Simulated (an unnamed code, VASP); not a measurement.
## One calculation of TeMo2, two programs

```
CELL_PARAMETERS angstrom
-2.34878 2.34878 5.90390
2.34878 -2.34878 5.90390
2.34878 2.34878 -5.90390
ATOMIC_POSITIONS crystal
Te 0.00000 0.00000 0.00000
Te 0.75000 0.25000 0.50000
Mo 0.20660 0.20660 0.00000
Mo 0.95660 0.45660 0.50000
Mo 0.54340 0.04340 0.50000
Mo 0.79340 0.79340 0.00000
```

Alike in both runs: task single point; functional PBE; k mesh 6 × 6 × 6; occupations gaussian, width 0.1 eV; no spin polarisation.

|  | VASP | unnamed code |
| --- | --- | --- |
| version | VASP 6.6.1 | unnamed code |
| potentials or method | VASP PAW PBE potentials, release 64 (Te, Mo_sv) | scalar-relativistic, plane waves, PAW |
| plane-wave cutoff (eV) | 520 | 420 |
| valence electrons in the cell | 68 | 88 |

|  | VASP | unnamed code | unnamed code less VASP |
| --- | --- | --- | --- |
| gap on the k mesh at the Fermi level (eV) | none | none | - |
| rms of the force components (eV/Å) | 0.947 | 0.946 | -0.0010 |

Atom by atom the forces differ by 0.001 eV/Å (rms over components). A gap of «none» marks a metal or a gap that the smearing closes. VASP's potentials hold 68 valence electrons a cell and the unnamed code's 88, so a difference there can come from the potentials and not from the codes.

Neither program's run includes spin-orbit coupling.

Cost of the runs:

|  | VASP | unnamed code |
| --- | --- | --- |
| wall time | not given | 5.9 s |
| run on | 1 core | 1 thread |
| processor | Intel Xeon Platinum 8488C (Sapphire Rapids) | Intel Xeon 6975P-C (Granite Rapids) |
| launch command | `mpirun -np 1 vasp_std > vasp.out` | `dft run input.yaml --threads 1 --pin off --max-ram 2560MiB --backend cpu --events-out ev --progress --plain --runs-dir out` |

Each time is that of a single run on a shared host, so it is rough. A time includes anything else that the run computed. The unnamed code was a development build. These times show the scale of the cost.
